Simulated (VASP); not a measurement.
# PtSeS in VASP: further runs

The runs below take PtSeS through single point, with PBE+D3(BJ).

Program: VASP 6.6.1. These are calculated values, not measurements. Logs are shortened: lines on timing, memory, paths and dates and some standing lists are left out, and cuts for length are marked.

## 1. The cell of the first run

The cell holds a slab with vacuum, 3 atoms: a = 3.483 Å, b = 3.483 Å, c = 32.000 Å, α = 90.00°, β = 90.00°, γ = 120.00°.

## 2. Single point, PBE+D3(BJ)

Input file INCAR:

```
PREC = Accurate ; ENCUT = 400
EDIFF = 1E-6 ; ISMEAR = 0
SIGMA = 0.1 ; LREAL = False
LASPH = True ; NELM = 120
ALGO = Normal ; ISIF = 2
LWAVE = False ; LCHARG = False
LDIPOL = True ; IDIPOL = 3
DIPOL = 0.5 0.5 0.500 ; GGA = PE
IVDW = 12 ; NBANDS = 18
GGA_COMPAT = False ; NELMDL = -8
```

Input file KPOINTS:

```
Automatic mesh
0
Gamma
  9 9 1
```

Input file POSCAR:

```
PtSeS
1.0
    3.4829590915      0.0000000000      0.0000000000
   -1.7414795458      3.0163310536      0.0000000000
    0.0000000000      0.0000000000     32.0000000000
Pt S Se
1 1 1
Direct
    0.0000000000      0.0000000000      0.5031720142
    0.3333333333      0.6666666667      0.5444964207
    0.3333333333      0.6666666667      0.4523315652
```

Potentials or basis: VASP PAW PBE potentials, release 64 (Pt, S, Se).

Started as:

```sh
$ cat potpaw_PBE.64/Pt/POTCAR potpaw_PBE.64/S/POTCAR potpaw_PBE.64/Se/POTCAR > POTCAR
$ mpirun -np 1 vasp_std > vasp.out
```

OUTCAR:

```text
PREC = Accurate
   ENCUT = 400
   EDIFF = 1E-6
   ISMEAR = 0
   LREAL = False
   LASPH = True
   NELM = 120
   ISIF = 2
   GGA = PE
   IVDW = 12
   NELMDL = -8
 IVDW          = 12

 ion  position               nearest neighbor table
   1  0.000  0.000  0.503-   2 2.41   2 2.41   2 2.41   3 2.59   3 2.59   3 2.59
   2  0.333  0.667  0.544-   1 2.41   1 2.41   1 2.41
   3  0.333  0.667  0.452-   1 2.59   1 2.59   1 2.59

  LATTYP: Found a hexagonal cell.
 ALAT       =     3.4829590915
 C/A-ratio  =     9.1875899657

  Lattice vectors:

 A1 = (   3.4829590915,   0.0000000000,   0.0000000000)
 A2 = (  -1.7414795458,   3.0163310536,   0.0000000000)
 A3 = (   0.0000000000,   0.0000000000,  32.0000000000)

Analysis of symmetry for initial positions (statically):
=====================================================================
 Subroutine PRICEL returns:
 Original cell was already a primitive cell.

 Routine SETGRP: Setting up the symmetry group for a
 hexagonal supercell.

 Subroutine GETGRP returns: Found  6 space group operations
 (whereof  6 operations were pure point group operations)
 out of a pool of 24 trial point group operations.

The static configuration has the point symmetry C_3v.

Analysis of symmetry for dynamics (positions and initial velocities):
=====================================================================
 Subroutine PRICEL returns:
 Original cell was already a primitive cell.

 Routine SETGRP: Setting up the symmetry group for a
 hexagonal supercell.

 Subroutine GETGRP returns: Found  6 space group operations
 (whereof  6 operations were pure point group operations)
 out of a pool of 24 trial point group operations.

The dynamic configuration has the point symmetry C_3v.

 Subroutine INISYM returns: Found  6 space group operations
 (whereof  6 operations are pure point group operations),
 and found     1 'primitive' translations

----------------------------------------------------------------------------------------

                                     Primitive cell

  volume of cell :     336.1842

  direct lattice vectors                    reciprocal lattice vectors
     3.482959092  0.000000000  0.000000000     0.287112186  0.165764298  0.000000000
    -1.741479546  3.016331054  0.000000000     0.000000000  0.331528596  0.000000000
     0.000000000  0.000000000 32.000000000     0.000000000  0.000000000  0.031250000

  length of vectors
     3.482959092  3.482959092 32.000000000     0.331528596  0.331528596  0.031250000

  position of ions in fractional coordinates (direct lattice)
     0.000000000  0.000000000  0.503172014
     0.333333333  0.666666667  0.544496421
     0.333333333  0.666666667  0.452331565

  ion indices of the primitive-cell ions
   primitive index   ion index
                 1           1
                 2           2
                 3           3

----------------------------------------------------------------------------------------

 KPOINTS: Automatic mesh

Automatic generation of k-mesh.
 Grid dimensions read from file:
 generate k-points for:    9    9    1

 Generating k-lattice:

  Cartesian coordinates                     Fractional coordinates (reciprocal lattice)
     0.031901354  0.018418255  0.000000000     0.111111111  0.000000000  0.000000000
     0.000000000  0.036836511  0.000000000     0.000000000  0.111111111  0.000000000
     0.000000000  0.000000000  0.031250000     0.000000000  0.000000000  1.000000000

  Length of vectors
     0.036836511  0.036836511  0.031250000

  Shift w.r.t. Gamma in fractional coordinates (k-lattice)
     0.000000000  0.000000000  0.000000000

 Subroutine IBZKPT returns following result:
 ===========================================

 Found     12 irreducible k-points:

 Following reciprocal coordinates:
            Coordinates               Weight
  0.000000  0.000000  0.000000      1.000000
  0.111111 -0.000000  0.000000      6.000000
  0.222222  0.000000  0.000000      6.000000
  0.333333  0.000000  0.000000      6.000000
  0.444444  0.000000  0.000000      6.000000
  0.111111  0.111111  0.000000      6.000000
  0.222222  0.111111  0.000000     12.000000
  0.333333  0.111111  0.000000     12.000000
  0.444444  0.111111  0.000000      6.000000
  0.222222  0.222222  0.000000      6.000000
  0.333333  0.222222  0.000000     12.000000
  0.333333  0.333333  0.000000      2.000000
   k-points           NKPTS =     12   k-points in BZ     NKDIM =     12   number of bands    NBANDS=     18
   number of dos      NEDOS =    301   number of ions     NIONS =      3
   total plane-waves  NPLWV = 120960
   dimension x,y,z NGX =    24 NGY =   24 NGZ =  210
   dimension x,y,z NGXF=    48 NGYF=   48 NGZF=  420
   ions per type =               1   1   1
   NGX,Y,Z   is equivalent  to a cutoff of  11.46, 11.46, 10.91 a.u.
   NGXF,Y,Z  is equivalent  to a cutoff of  22.91, 22.91, 21.82 a.u.
 SYSTEM =  unknown system
   PREC   = accura    normal or accurate (medium, high low for compatibility)
   ISTART =      0    job   : 0-new  1-cont  2-samecut
   ICHARG =      2    charge: 1-file 2-atom 10-const
   ISPIN  =      1    spin polarized calculation?
   LNONCOLLINEAR =      F non collinear calculations
   LSORBIT =      F    spin-orbit coupling
   LASPH  =      T    aspherical Exc in radial PAW
   ENCUT  =  400.0 eV  29.40 Ry    5.42 a.u.   5.68  5.68 52.18*2*pi/ulx,y,z
   NELM   =    120;   NELMIN=  2; NELMDL= -8     # of ELM steps
   EDIFF  = 0.1E-05   stopping-criterion for ELM
   LREAL  =      F    real-space projection
[... 7 lines left out ...]
   TEBEG  =    0.0;   TEEND  =   0.0 temperature during run
   PSTRESS=    0.0 pullay stress
   NELECT =      22.0000    total number of electrons
   NUPDOWN=      -1.0000    fix difference up-down
   EMIN   =  10.00;   EMAX   =-10.00  energy-range for DOS
   EFERMI =   0.00;   METHOD = LEGACY
   ISMEAR =     0;   SIGMA  =   0.10  broadening in eV -4-tet -1-fermi 0-gaus
   EFERMI_NEDOS =   21; number of points for ismear=-14 and -15
   IALGO  =     38    algorithm
   IMIX   =      4    mixing-type and parameters
     AMIX     =   0.40;   BMIX     =  1.00
     AMIX_MAG =   1.60;   BMIX_MAG =  1.00
  volume/ion in A,a.u.               =     112.06       756.23
  Fermi-wavevector in a.u.,A,eV,Ry     =   0.659715  1.246681  5.921587  0.435224
  Thomas-Fermi vector in A             =   1.731937
   LORBIT       =      0    0 simple, 1 ext, 2 COOP (PROOUT), +10 PAW based schemes
   GGA     = PE    functional components
   LHFCALC =     F    Hartree Fock is set to
   AEXX    =    0.0000 exact exchange contribution
   IVDW    =    12    specifies the selected vdW correction
   LEPSILON=     F    determine dielectric tensor
   LRPA    =     F    only Hartree local field effects (RPA)
 non-spin polarized calculation
 Gauss-broadening in eV      SIGMA  =   0.10
  energy-cutoff  :      400.00
  volume of cell :      336.18
 maximum number of plane-waves:      6136
 NGX is ok and might be reduce to    24
   NGX = 11   NGY = 11   NGZ =105

 dipolmoment           0.000000      0.000000     -0.034117 electrons x Angstroem

 number of electron      22.0000000 magnetization

 dipolmoment           0.000000      0.000000      0.018841 electrons x Angstroem

 Free energy of the ion-electron system (eV)
  ---------------------------------------------------
  ext. energy  EPLUGINS =         0.00000000
  ---------------------------------------------------
  free energy    TOTEN  =       -13.28021786 eV

  energy without entropy =      -13.25753250  energy(sigma->0) =      -13.26887518

 E-fermi :  -2.8756     XC(G=0):  -2.2808

 val. band max:       -2.8853921540   @ k =   0.2222   0.1111   0.0000
 cond. band min:      -2.8754487808   @ k =   0.1111   0.1111   0.0000
 fundamental gap:      0.0099433732
 Fermi energy:        -2.8756247432

 k-point     1 :       0.0000    0.0000    0.0000
  band No.  band energies     occupation
      1     -18.0961      2.00000
      2     -16.4684      2.00000
      3      -9.5688      2.00000
      4      -8.2729      2.00000
      5      -8.2729      2.00000
      6      -7.2513      2.00000
[... 10 lines left out ...]
     17       1.9952      0.00000
     18       2.3550      0.00000

 k-point     2 :       0.1111   -0.0000    0.0000
  band No.  band energies     occupation
      1     -17.9662      2.00000
      2     -16.4091      2.00000
      3      -9.4278      2.00000
      4      -8.4511      2.00000
      5      -8.1922      2.00000
      6      -7.3976      2.00000
[... 10 lines left out ...]
     17       2.2006      0.00000
     18       2.5641      0.00000

 k-point     3 :       0.2222    0.0000    0.0000
  band No.  band energies     occupation
      1     -17.6139      2.00000
      2     -16.2512      2.00000
      3      -9.1991      2.00000
      4      -8.7179      2.00000
      5      -8.1062      2.00000
      6      -7.7120      2.00000
[... 10 lines left out ...]
     17       2.7923      0.00000
     18       3.1662      0.00000

 k-point     4 :       0.3333    0.0000    0.0000
  band No.  band energies     occupation
      1     -17.1616      2.00000
      2     -16.0539      2.00000
      3      -9.5219      2.00000
      4      -8.4969      2.00000
      5      -8.2253      2.00000
      6      -8.0366      2.00000
[... 123 lines left out ...]
      4      -8.8804      2.00000
      5      -8.3365      2.00000
      6      -7.4920      2.00000
[... 10 lines left out ...]
     17       3.8728      0.00000
     18       4.3945      0.00000

 k-point    11 :       0.3333    0.2222    0.0000
  band No.  band energies     occupation
      1     -16.6912      2.00000
      2     -15.8350      2.00000
      3      -9.4418      2.00000
      4      -9.2202      2.00000
      5      -8.2136      2.00000
      6      -7.3945      2.00000
[... 10 lines left out ...]
     17       4.7706      0.00000
     18       5.4450      0.00000

 k-point    12 :       0.3333    0.3333    0.0000
  band No.  band energies     occupation
      1     -16.6022      2.00000
      2     -15.7886      2.00000
      3      -9.4238      2.00000
      4      -9.1830      2.00000
      5      -8.0094      2.00000
      6      -7.8739      2.00000
[... 10 lines left out ...]
     17       5.8309      0.00000
     18       5.8577      0.00000

------------------------ aborting loop because EDIFF is reached ----------------------------------------

 vacuum level on the upper side and lower side of the slab       (xc-potential included)         0.025        -0.286

 Edisp (eV)   -0.89836

 E8    (eV) :    -0.3986

  FORCE on cell =-STRESS in cart. coord.  units (eV):
  Direction    XX          YY          ZZ          XY          YZ          ZX
  --------------------------------------------------------------------------------------
  -------------------------------------------------------------------------------------
  Total      -0.08023    -0.08023    -0.08005     0.00000     0.00000     0.00000
  in kB      -0.38235    -0.38235    -0.38149     0.00000     0.00000     0.00000
  external pressure =       -0.38 kB  Pullay stress =        0.00 kB

 VOLUME and BASIS-vectors are now :
 -----------------------------------------------------------------------------
  energy-cutoff  :      400.00
  volume of cell :      336.18
      direct lattice vectors                 reciprocal lattice vectors
     3.482959092  0.000000000  0.000000000     0.287112186  0.165764298  0.000000000
    -1.741479546  3.016331054  0.000000000     0.000000000  0.331528596  0.000000000
     0.000000000  0.000000000 32.000000000     0.000000000  0.000000000  0.031250000

 POSITION                                       TOTAL-FORCE (eV/Angst)
 -----------------------------------------------------------------------------------
      0.00000      0.00000     16.10150         0.000000      0.000000      0.031389
     -0.00000      2.01089     17.42389        -0.000000      0.000000     -0.034626
     -0.00000      2.01089     14.47461        -0.000000     -0.000000      0.003238
 -----------------------------------------------------------------------------------
    total drift:                                0.000000     -0.000000      0.000496

  FREE ENERGIE OF THE ION-ELECTRON SYSTEM (eV)
  ---------------------------------------------------
  free  energy   TOTEN  =       -14.1785806618 eV

  energy  without entropy=      -14.1558953010  energy(sigma->0) =      -14.16723798

 vacuum level on the upper side and lower side of the slab         2.077         1.769
```

Wall time 68 s (1 thread of Intel Xeon (Emerald Rapids), shared host); peak memory 0.36 GiB.

What came out:

```yaml
Free_energy: -14.1786 eV
Largest_force: 0.035 eV/Å
Band_gap_on_the_k_mesh: zero (bands 11 and 12 overlap by 0.54 eV)
Dispersion_energy_per_atom: -0.299 eV
```

Forces on the atoms (eV/Å):
```
Pt   0.000  0.000  0.031
S    0.000  0.000 -0.035
Se   0.000  0.000  0.003
```

Caveat: spin-orbit coupling is left out, which moves the levels of the heavy elements.

(Part 1 of 2 ends here.)

The gap in the log of VASP goes by the Fermi energy; the results here count the filled bands.